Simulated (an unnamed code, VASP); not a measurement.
## Two plane-wave programs on Ca

```xyz
1
Lattice="0.0000 2.7835 2.7835 2.7835 0.0000 2.7835 2.7835 2.7835 0.0000" Properties=species:S:1:pos:R:3 pbc="T T T"
Ca    0.0000    0.0000    0.0000
```

Alike in both runs: task single point; functional r2SCAN; k mesh 10 × 10 × 10; no spin polarisation.

|  | VASP | unnamed code |
| --- | --- | --- |
| version | VASP 6.6.1 | unnamed code |
| potentials or method | VASP PAW PBE potentials, release 64 (Ca_sv) | plane waves (500 eV) with PAW, scalar-relativistic |
| plane-wave cutoff (eV) | 520 | 500 |
| occupations | methfessel-paxton of order 1, width 0.03 eV | cold, width 0.03 eV |
| valence electrons in the cell | 10 | 10 |

|  | VASP | unnamed code | unnamed code less VASP |
| --- | --- | --- | --- |
| pressure (GPa) | 0.0 | 0.0 | -0.05 |

VASP's potentials were made for PBE, not for r2SCAN.

How long it took:

|  | VASP | unnamed code |
| --- | --- | --- |
| wall time | not given | 1.4 s |
| run on | 1 core | 2 threads |
| processor | Intel Xeon 8259CL | Arm Neoverse V1 |
| launch command | `mpirun -np 1 vasp_std > vasp.out` | `dft run input.yaml --threads 2 --pin off --max-ram 5120MiB --backend cpu --events-out ev --progress --plain --runs-dir out` |

Each time is that of a single run on a host shared with other jobs, which can slow it. A time includes anything else that the run computed. The unnamed code was a development build. These times show the scale of the cost.
